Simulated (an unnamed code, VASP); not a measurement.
# Two plane-wave programs on B

File INCAR:

```
  PREC = Accurate
  ENCUT = 520
  EDIFF = 1E-7
  ISMEAR = -1
  SIGMA = 0.1
  LREAL = False
  LASPH = True
  NELM = 80
  ALGO = Normal
  ISIF = 2
  LWAVE = False
  LCHARG = False
  GGA = CA
  NBANDS = 10
```

The input KPOINTS:

```
regular mesh
0
Gamma
  22 22 13
```

The input POSCAR:

```
B
1.0
   -2.4947928893      2.6827455462      0.8078764630
    2.6827455462     -2.4947928893      0.8078764630
    1.9928616293      1.9928616293     -0.4636408278
B
2
Direct
    0.0679677043      0.9320322957      0.0000000000
    0.6820322957      0.3179677043      0.5000000000
```

Input for the unnamed code:

```yaml
crystal:
  lattice:
    - [-2.4947928893, 2.6827455462, 0.807876463]
    - [2.6827455462, -2.4947928893, 0.807876463]
    - [1.9928616293, 1.9928616293, -0.4636408278]
  atoms:
    - { symbol: B, position: [0.0679677043, 0.9320322957, 0.0] }
    - { symbol: B, position: [0.6820322957, 0.3179677043, 0.5] }
hamiltonian:
  xc: lda
  pseudopotentials:
    kind: paw
    paw:
      B: "pseudopotentials/B.paw"
basis:
  ecutwfc: 420
  fft_grid_basis: typed
kpoints:
  mp_grid: { grid: [22, 22, 13], shift: [0, 0, 0] }
magnetization:
  spin_polarized: false
scf:
  occupations: { method: fermi_dirac, width: 0.1 }
  lower_state_search: "off"
output:
  stress: true
```

Alike in both runs: task single point; functional LDA; k mesh 22 × 22 × 13; occupations fermi-dirac, width 0.1 eV; no spin polarisation.

|  | VASP | unnamed code |
| --- | --- | --- |
| version | VASP 6.6.1 | unnamed code |
| potentials or method | VASP PAW LDA potentials, release 64 (B), cutoff 520 eV | plane waves (420 eV) with PAW, scalar-relativistic |
| valence electrons in the cell | 6 | 6 |

The unnamed code gave:

- pressure (GPa): -7.5
- traceless stress, the component that is largest in VASP (GPa): -6.08

Question: Which values does VASP return?

Answer: Pressure (GPa): -7.3; traceless stress, the component that is largest in VASP (GPa): -6.02.

LDA's correlation is that of Perdew and Zunger in VASP and of Perdew and Wang (1992) in the unnamed code. The unnamed code's warnings: structure snapped to symmetry.

Time and hardware:

- unnamed code: 4.7 s of wall time on 2 threads of an Arm Neoverse V1.

Each run was timed once on a shared host, so it is rough. A run may also have computed things that aren't shown. The unnamed code was a development build.
